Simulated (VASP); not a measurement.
Wanted: the native input for a VASP 6.6.1 run.

```
Task                   : single point
Functional             : PBE
Dispersion             : D3(BJ)
Potentials or basis    : VASP PAW PBE potentials, release 64 (Si, H, O, C)
Cutoff                 : 520 eV
k mesh                 : 1 × 1 × 1
Occupations            : fermi-dirac, width 0.02 eV
Spin                   : no spin polarisation
Dipole correction      : no
Further INCAR settings : LREAL = Auto; ALGO = Normal; EDIFF = 1e-06; NBANDS = 72
```

The structure of Si4H26C5O5 lies in POSCAR:

```
Si4H26C5O5
1.0
    8.7633810000      0.0000000000      0.0000000000
    0.0000000000      8.7633810000      0.0000000000
    0.0000000000      0.0000000000      8.7633810000
Si H O C
4 26 5 5
Direct
    0.4690198908      0.5359347037      0.3309110947
    0.6839939973      0.2958675424      0.7018638126
    0.9349587790      0.6631801128      0.0507794880
    0.8763170288      0.1968760687      0.2339622116
    0.6219403219      0.4679700677      0.2830300314
    0.3656351356      0.4098418179      0.3826377057
    0.4941814124      0.6370486460      0.4638734753
    0.4027669229      0.6298368175      0.1982111699
    0.7957545153      0.4293091901      0.7248458101
    0.5374523828      0.3579554512      0.7539327572
    0.6609777665      0.2543082402      0.5313360220
    0.7273220233      0.1573365348      0.7781015113
    0.9341257672      0.5480304919     -0.0810303694
    0.8026125990      0.6271209708      0.1561954227
    1.0781227017      0.6330889870      0.1384967742
    0.9258527046      0.8240198617     -0.0108291537
    0.8536203093      0.3132238573      0.1099005053
    0.9617064464      0.2719612442      0.3616754766
    0.7250968547      0.1290825995      0.2991767675
    0.9743842017      0.0643473107      0.1858186926
    0.0152909020      0.7084023849      0.5219903140
    0.0269987120      0.4992821834      0.4728768497
    0.5425531539      0.7176568039      0.7549825804
    0.5328537011      0.8567697787      0.9241980920
    0.2448370098      0.1247463736      0.4421809345
    0.2477468457     -0.0869413301      0.3911389908
    0.4520515541      0.1343203040      0.2012008835
    0.5899663612      0.1088849155      0.0518977778
    0.1551113663      0.3686362604      0.8451532576
    0.2680814631      0.1967847798      0.8068118914
    0.1527378531      0.5759877381      0.6489960895
    0.5507349275      0.9509115260      0.7208747400
    0.0752335200      0.0054887491      0.5373610939
    0.4798604557     -0.0891208542      0.1411783877
    0.2749509579      0.2643043821      1.0315196840
    0.0607984521      0.5946791541      0.5460107235
    0.5429981876      0.8380669516      0.8013345534
    0.1932815656      0.0127576332      0.4578826368
    0.5061174449      0.0497753093      0.1319924353
    0.2291238964      0.2806451072      0.8954078340
```

One way to write it, as run:

INCAR

```
  PREC = Accurate
  ENCUT = 520
  EDIFF = 1E-6
  ISMEAR = -1
  SIGMA = 0.02
  LREAL = Auto
  LASPH = T
  NELM = 120
  ALGO = Normal
  ISIF = 2
  LWAVE = F
  LCHARG = F
  GGA = PE
  IVDW = 12
  NBANDS = 72
  GGA_COMPAT = F
```

KPOINTS

```
regular mesh
0
Gamma
  1 1 1
```

Potentials or basis: VASP PAW PBE potentials, release 64 (Si, H, O, C).

Launch:

```console
$ cat potpaw_PBE.64/Si/POTCAR potpaw_PBE.64/H/POTCAR potpaw_PBE.64/O/POTCAR potpaw_PBE.64/C/POTCAR > POTCAR
$ mpirun -np 1 vasp_gam > vasp.out
```

Results of the run:

| Item | Value |
| --- | --- |
| Pressure | -1.3 GPa |
| Largest force | 3.265 eV/Å |
| Band gap on the k mesh | 2.70 eV |
| Dispersion energy per atom | -0.037 eV |

Caveat: the k points lie up to 0.72 Å⁻¹ apart.

Wall time 2.3 min on 1 thread of Intel Xeon 8481C (shared host), peak memory 0.68 GiB.
